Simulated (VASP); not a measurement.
# C (Cmme) in VASP: a series of runs

C is run at these levels: PBE; tasks: single point.

Program: VASP 6.6.1. These are calculated values, not measurements. Logs are shortened: lines on timing, memory, paths and dates and some standing lists are left out, and cuts for length are marked.

## Step 1: The cell of the first run

It takes space group Cmme (No. 67, orthorhombic). Conventional cell: a = 2.524 Å, b = 4.272 Å, c = 8.707 Å, α = 90.00°, β = 90.00°, γ = 90.00°. Within 1.9 Å of C (site symmetry m) lie 3 C at 1.42 to 1.45 Å.

## Step 2: Single point, PBE (normal strain along x +0.0233, normal strain along y +0.0000)

The input, INCAR:

```
SYSTEM = C
ALGO = Normal
EDIFF = 1E-6
ENCUT = 520
GGA = PE
ISIF = 2
ISMEAR = 0
LASPH = .TRUE.
LCHARG = .FALSE.
LREAL = .FALSE.
LWAVE = .FALSE.
NBANDS = 16
NELM = 60
PREC = Accurate
SIGMA = 0.15
```

The input, KPOINTS:

```
k-points
0
G
  18 18 6
  0 0 0
```

The input, POSCAR:

```
C
1.0
    1.2620124491     -2.1360444485      0.0000000000
    1.2620124491      2.1360444485      0.0000000000
    0.0000000000      0.0000000000      8.7070207245
C
4
Direct
    0.0833329406      0.9166670594      0.7503043452
    0.5833329406      0.4166670594      0.2496956548
    0.9166670594      0.0833329406      0.2496956548
    0.4166670594      0.5833329406      0.7503043452
```

Potentials or basis: VASP PAW PBE potentials, release 64 (C).

Started as:

```sh
> cat potpaw_PBE.64/C/POTCAR > POTCAR
> mpirun -np 1 vasp_std > vasp.out
```

OUTCAR:

```text
SYSTEM = C
   EDIFF = 1E-6
   ENCUT = 520
   GGA = PE
   ISIF = 2
   ISMEAR = 0
   LASPH = .TRUE.
   LREAL = .FALSE.
   NELM = 60
   PREC = Accurate

 ion  position               nearest neighbor table
   1  0.083  0.917  0.750-   4 1.42   4 1.45   4 1.45
   2  0.583  0.417  0.250-   3 1.42   3 1.45   3 1.45
   3  0.917  0.083  0.250-   2 1.42   2 1.45   2 1.45
   4  0.417  0.583  0.750-   1 1.42   1 1.45   1 1.45

  LATTYP: Found a base centered orthorhombic cell.
 ALAT       =     2.5240248982
 B/A-ratio  =     1.6925700297
 C/A-ratio  =     3.4496572243

  Lattice vectors:

 A1 = (   1.2620124491,  -2.1360444485,   0.0000000000)
 A2 = (   1.2620124491,   2.1360444485,   0.0000000000)
 A3 = (   0.0000000000,   0.0000000000,   8.7070207245)

Analysis of symmetry for initial positions (statically):
=====================================================================
 Subroutine PRICEL returns:
 Original cell was already a primitive cell.

 Routine SETGRP: Setting up the symmetry group for a
 base centered orthorhombic supercell.

 Subroutine GETGRP returns: Found  8 space group operations
 (whereof  4 operations were pure point group operations)
 out of a pool of  8 trial point group operations.

The static configuration has the point symmetry C_2h.
 The point group associated with its full space group is D_2h.

Analysis of symmetry for dynamics (positions and initial velocities):
=====================================================================
 Subroutine PRICEL returns:
 Original cell was already a primitive cell.

 Routine SETGRP: Setting up the symmetry group for a
 base centered orthorhombic supercell.

 Subroutine GETGRP returns: Found  8 space group operations
 (whereof  4 operations were pure point group operations)
 out of a pool of  8 trial point group operations.

The dynamic configuration has the point symmetry C_2h.
 The point group associated with its full space group is D_2h.

 Subroutine INISYM returns: Found  8 space group operations
 (whereof  4 operations are pure point group operations),
 and found     1 'primitive' translations

----------------------------------------------------------------------------------------

                                     Primitive cell

  volume of cell :      46.9433

  direct lattice vectors                    reciprocal lattice vectors
     1.262012449 -2.136044448  0.000000000     0.396192605 -0.234077526  0.000000000
     1.262012449  2.136044448  0.000000000     0.396192605  0.234077526  0.000000000
     0.000000000  0.000000000  8.707020724     0.000000000  0.000000000  0.114849847

  length of vectors
     2.481000062  2.481000062  8.707020724     0.460174824  0.460174824  0.114849847

  position of ions in fractional coordinates (direct lattice)
     0.083332941  0.916667059  0.750304345
     0.583332941  0.416667059  0.249695655
     0.916667059  0.083332941  0.249695655
     0.416667059  0.583332941  0.750304345

  ion indices of the primitive-cell ions
   primitive index   ion index
                 1           1
                 2           2
                 3           3
                 4           4

----------------------------------------------------------------------------------------

 KPOINTS: k-points

Automatic generation of k-mesh.
 Grid dimensions read from file:
 generate k-points for:   18   18    6

 Generating k-lattice:

  Cartesian coordinates                     Fractional coordinates (reciprocal lattice)
     0.022010700 -0.013004307  0.000000000     0.055555556  0.000000000  0.000000000
     0.022010700  0.013004307  0.000000000     0.000000000  0.055555556  0.000000000
     0.000000000  0.000000000  0.019141641     0.000000000  0.000000000  0.166666667

  Length of vectors
     0.025565268  0.025565268  0.019141641

  Shift w.r.t. Gamma in fractional coordinates (k-lattice)
     0.000000000  0.000000000  0.000000000

 Subroutine IBZKPT returns following result:
 ===========================================

 Found    364 irreducible k-points:

 Following reciprocal coordinates:
            Coordinates               Weight
  0.000000  0.000000  0.000000      1.000000
  0.055556  0.000000  0.000000      4.000000
  0.111111  0.000000  0.000000      4.000000
  0.166667  0.000000  0.000000      4.000000
  0.222222  0.000000  0.000000      4.000000
  0.277778  0.000000  0.000000      4.000000
[... 16 lines left out ...]
 -0.277778  0.055556  0.000000      4.000000
 -0.222222  0.055556  0.000000      4.000000
 [... further k-points ...]
   k-points           NKPTS =    364   k-points in BZ     NKDIM =    364   number of bands    NBANDS=     16
   number of dos      NEDOS =    301   number of ions     NIONS =      4
   total plane-waves  NPLWV =  22680
   dimension x,y,z NGX =    18 NGY =   18 NGZ =   70
   dimension x,y,z NGXF=    36 NGYF=   36 NGZF=  140
   ions per type =               4
   NGX,Y,Z   is equivalent  to a cutoff of  12.06, 12.06, 13.37 a.u.
   NGXF,Y,Z  is equivalent  to a cutoff of  24.12, 24.12, 26.73 a.u.
 SYSTEM =  C
   PREC   = accura    normal or accurate (medium, high low for compatibility)
   ISTART =      0    job   : 0-new  1-cont  2-samecut
   ICHARG =      2    charge: 1-file 2-atom 10-const
   ISPIN  =      1    spin polarized calculation?
   LNONCOLLINEAR =      F non collinear calculations
   LSORBIT =      F    spin-orbit coupling
   LASPH  =      T    aspherical Exc in radial PAW
   ENCUT  =  520.0 eV  38.22 Ry    6.18 a.u.   4.61  4.61 16.19*2*pi/ulx,y,z
   NELM   =     60;   NELMIN=  2; NELMDL= -5     # of ELM steps
   EDIFF  = 0.1E-05   stopping-criterion for ELM
   LREAL  =      F    real-space projection
   EDIFFG = 0.1E-04   stopping-criterion for IOM
   NSW    =      0    number of steps for IOM
   IBRION =     -1    ionic relax: 0-MD 1-quasi-New 2-CG
   NFREE  =      0    steps in history (QN), initial steepest desc. (CG)
   ISIF   =      2    stress and relaxation
   ISYM   =      2    0-nonsym 1-usesym 2-fastsym
   POTIM  = 0.5000    time-step for ionic-motion
   TEBEG  =    0.0;   TEEND  =   0.0 temperature during run
   PSTRESS=    0.0 pullay stress
   NELECT =      16.0000    total number of electrons
   NUPDOWN=      -1.0000    fix difference up-down
   EMIN   =  10.00;   EMAX   =-10.00  energy-range for DOS
   EFERMI =   0.00;   METHOD = LEGACY
   ISMEAR =     0;   SIGMA  =   0.15  broadening in eV -4-tet -1-fermi 0-gaus
   EFERMI_NEDOS =   21; number of points for ismear=-14 and -15
   IALGO  =     38    algorithm
   IMIX   =      4    mixing-type and parameters
     AMIX     =   0.40;   BMIX     =  1.00
     AMIX_MAG =   1.60;   BMIX_MAG =  1.00
  volume/ion in A,a.u.               =      11.74        79.20
  Fermi-wavevector in a.u.,A,eV,Ry     =   1.143555  2.161005 17.792579  1.307718
  Thomas-Fermi vector in A             =   2.280250
   LORBIT       =      0    0 simple, 1 ext, 2 COOP (PROOUT), +10 PAW based schemes
   GGA     = PE    functional components
   LHFCALC =     F    Hartree Fock is set to
   AEXX    =    0.0000 exact exchange contribution
   IVDW    =     0    specifies the selected vdW correction
   LEPSILON=     F    determine dielectric tensor
   LRPA    =     F    only Hartree local field effects (RPA)
 non-spin polarized calculation
 Gauss-broadening in eV      SIGMA  =   0.15
  energy-cutoff  :      520.00
  volume of cell :       46.94
 maximum number of plane-waves:      1283
   NGX =  9   NGY =  9   NGZ = 33

 number of electron      15.9999999 magnetization

 Free energy of the ion-electron system (eV)
  ---------------------------------------------------
  ext. energy  EPLUGINS =         0.00000000
  ---------------------------------------------------
  free energy    TOTEN  =       -36.84913809 eV

  energy without entropy =      -36.84823325  energy(sigma->0) =      -36.84868567

 E-fermi :   2.4534     XC(G=0):  -8.5371

 val. band max:        2.3641468624   @ k =   0.3333   0.3333   0.0000
 cond. band min:       2.5021634085   @ k =   0.3333   0.3333   0.0000
 fundamental gap:      0.1380165462
 Fermi energy:         2.4533565272

 k-point     1 :       0.0000    0.0000    0.0000
  band No.  band energies     occupation
      1     -16.7887      2.00000
      2     -16.7589      2.00000
      3      -5.1249      2.00000
      4      -4.6966      2.00000
      5      -0.6268      2.00000
      6      -0.6250      2.00000
[... 8 lines left out ...]
     15      12.5695      0.00000
     16      13.4580      0.00000

 k-point     2 :       0.0556    0.0000    0.0000
  band No.  band energies     occupation
      1     -16.7180      2.00000
      2     -16.6884      2.00000
      3      -5.0405      2.00000
      4      -4.6140      2.00000
      5      -0.9122      2.00000
      6      -0.9102      2.00000
[... 8 lines left out ...]
     15      12.6630      0.00000
     16      13.2122      0.00000

 k-point     3 :       0.1111    0.0000    0.0000
  band No.  band energies     occupation
      1     -16.5063      2.00000
      2     -16.4773      2.00000
      3      -4.7882      2.00000
      4      -4.3670      2.00000
      5      -1.7314      2.00000
      6      -1.7284      2.00000
[... 8 lines left out ...]
     15      12.5107      0.00000
     16      12.5524      0.00000

 k-point     4 :       0.1667    0.0000    0.0000
  band No.  band energies     occupation
      1     -16.1547      2.00000
      2     -16.1265      2.00000
      3      -4.3712      2.00000
      4      -3.9592      2.00000
      5      -2.9015      2.00000
      6      -2.8969      2.00000
[... 8 lines left out ...]
     15      13.0052      0.00000
     16      13.0087      0.00000
[... 324 lines left out ...]
 k-point    22 :      -0.3333    0.0556    0.0000
  band No.  band energies     occupation
      1     -14.6137      2.00000
      2     -14.5892      2.00000
      3      -6.4324      2.00000
      4      -6.4232      2.00000
      5      -3.1210      2.00000
      6      -3.1191      2.00000
[... 8 lines left out ...]
     15      15.1083      0.00000
     16      15.8378      0.00000

 k-point    23 :      -0.2778    0.0556    0.0000
  band No.  band energies     occupation
      1     -15.3049      2.00000
      2     -15.2788      2.00000
      3      -5.0137      2.00000
      4      -5.0067      2.00000
      5      -3.3747      2.00000
      6      -2.9870      2.00000
[... 8 lines left out ...]
     15      14.2857      0.00000
     16      14.5102      0.00000

 k-point    24 :      -0.2222    0.0556    0.0000
  band No.  band energies     occupation
      1     -15.8643      2.00000
      2     -15.8369      2.00000
      3      -4.0280      2.00000
      4      -3.6380      2.00000
      5      -3.6332      2.00000
      6      -3.6236      2.00000
[... 8 lines left out ...]
     15      13.0928      0.00000
     16      13.1225      0.00000

 [... further k-points ...]
[... 5 lines left out ...]
  --------------------------------------------------------------------------------------
  -------------------------------------------------------------------------------------
  Total       -5.0181443     -0.7178731     -0.0110289      0.0000000      0.0000000      0.0000000
  in kB     -171.2695779    -24.5010532     -0.3764186      0.0000000      0.0000000      0.0000000
  external PRESSURE =     -65.3823499 kB  Pullay stress =       0.0000000 kB

 VOLUME and BASIS-vectors are now :
 -----------------------------------------------------------------------------
  energy-cutoff  :      520.00
  volume of cell :       46.94
      direct lattice vectors                 reciprocal lattice vectors
     1.262012449 -2.136044448  0.000000000     0.396192605 -0.234077526  0.000000000
     1.262012449  2.136044448  0.000000000     0.396192605  0.234077526  0.000000000
     0.000000000  0.000000000  8.707020724     0.000000000  0.000000000  0.114849847

 POSITION                                       TOTAL-FORCE (eV/Angst)
 -----------------------------------------------------------------------------------
      1.26201      1.78004      6.53292         0.000000      0.178237     -0.000112
      1.26201     -0.35601      2.17411         0.000000      0.178237      0.000112
      1.26201     -1.78004      2.17411         0.000000     -0.178237      0.000112
      1.26201      0.35601      6.53292         0.000000     -0.178237     -0.000112
 -----------------------------------------------------------------------------------
    total drift:                               -0.000000     -0.000000      0.000000

  FREE ENERGIE OF THE ION-ELECTRON SYSTEM (eV)
  ---------------------------------------------------
  free  energy   TOTEN  =       -36.8491380920 eV

  energy  without entropy=      -36.8482332547  energy(sigma->0) =      -36.84868567
```

It took 90 s on 1 thread of Intel Xeon 6975P-C (Granite Rapids), shared host; peak memory 0.3 GiB.

What came out:

* Free energy: -36.8491 eV
* Pressure: -6.5 GPa
* Largest force: 0.178 eV/Å

Forces on the atoms (eV/Å):
```
C    0.000  0.178  0.000
C    0.000  0.178  0.000
C    0.000 -0.178  0.000
C    0.000 -0.178  0.000
```

Caveat: the cell differs from its parent crystal (normal strain along x +0.0233, normal strain along y +0.0000); the stress differs along the axes, from -17 to -0 GPa; this functional lacks dispersion, which binds layers or chains, so the pressure and a relaxed spacing across them are unreliable.

## Step 3: Single point, PBE (normal strain along x -0.0233, normal strain along y +0.0700)

INCAR, as its differences from that of step 2:

```diff
@@ -12,3 +12,3 @@
 NBANDS = 16
-NELM = 60
+NELM = 100
 PREC = Accurate
```

KPOINTS is that of step 2.

POSCAR, as its differences from that of step 2:

```diff
@@ -2,4 +2,4 @@
 1.0
-    1.2620124491     -2.1360444485      0.0000000000
-    1.2620124491      2.1360444485      0.0000000000
+    1.2045417365     -2.2855675599      0.0000000000
+    1.2045417365      2.2855675599      0.0000000000
     0.0000000000      0.0000000000      8.7070207245
```

Potentials or basis: VASP PAW PBE potentials, release 64 (C).

Started as:

```sh
> cat potpaw_PBE.64/C/POTCAR > POTCAR
> mpirun -np 1 vasp_std > vasp.out
```

Run time: 97 s. Hardware: 1 thread of Intel Xeon 6975P-C (Granite Rapids), shared host; peak memory 0.31 GiB.

Results (log left out):

* Free energy: -36.4004 eV
* Pressure: -11.1 GPa
* Largest force: 0.347 eV/Å

Forces in eV/Å, atoms in the order of the input:
```
C    0.000 -0.347  0.000
C    0.000 -0.347  0.000
C    0.000  0.347  0.000
C    0.000  0.347  0.000
```

Stress tensor (GPa, compression positive):
```
 11.86   0.00   0.00
  0.00 -45.01   0.00
  0.00   0.00  -0.02
```

Caveat: the cell differs from its parent crystal (normal strain along x -0.0233, normal strain along y +0.0700); the stress differs along the axes, from -45 to 12 GPa; this functional lacks dispersion, which binds layers or chains, so the pressure and a relaxed spacing across them are unreliable.

(Part 1 of 2 ends here.)
